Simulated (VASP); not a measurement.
Wanted: the native input for a VASP 6.6.1 run.

```yaml
Task: single point
Functional: PBE
Potentials_or_basis: VASP PAW PBE potentials, release 64 (Cd_sv_GW, S)
Cutoff: 630 eV
k_mesh: 4 × 3 × 3
Occupations: gaussian, width 0.2 eV
Spin: no spin polarisation
Dipole_correction: no
Further_INCAR_settings: ALGO = Normal; EDIFF = 1e-06; NBANDS = 44
```

The structure of Cd2S5 lies in POSCAR:

```
Cd2S5
1.0
    4.3012290092     -0.0199670384     -0.2444610803
   -0.0277161509      6.5724239171      0.1558209057
   -0.4190761377      0.1924374822      8.0085919317
Cd S
2 5
Direct
    0.0491433800     -0.1304201186      0.1455850111
    0.5650119819      0.3752247744      0.1971240925
    0.0773986573      0.2028419488      0.2769763346
   -0.0522974949      0.6343354588      0.7135279621
    0.2502528674      0.7155745832      0.5391688492
    0.5831144948      0.4856165758      0.5782420689
    0.5273761135      0.7168267777      0.0503756816
```

The input as run:

INCAR

```
SYSTEM = Cd2S5
  ALGO = Normal
  EDIFF = 1E-6
  ENCUT = 630
  GGA = PE
  GGA_COMPAT = .FALSE.
  ISIF = 2
  ISMEAR = 0
  LASPH = .TRUE.
  LCHARG = .FALSE.
  LREAL = .FALSE.
  LWAVE = .FALSE.
  NBANDS = 44
  NELM = 120
  PREC = Accurate
  SIGMA = 0.2
```

KPOINTS

```
k-points
0
G
  4 3 3
  0 0 0
```

Potentials or basis: VASP PAW PBE potentials, release 64 (Cd_sv_GW, S).

The run is started by

```console
$ cat potpaw_PBE.64/Cd_sv_GW/POTCAR potpaw_PBE.64/S/POTCAR > POTCAR
$ mpirun -np 1 vasp_std > vasp.out
```

Results of the run:

```yaml
Pressure: 0.1 GPa
Largest_force: 0.152 eV/Å
Band_gap_on_the_k_mesh: 2.27 eV (least direct gap 2.28 eV)
```

Run time: 3.9 min on 1 thread of Intel(R) Xeon(R) Platinum 8375C CPU @ 2.90GHz (Ice Lake) (shared host), peak memory 0.49 GiB.
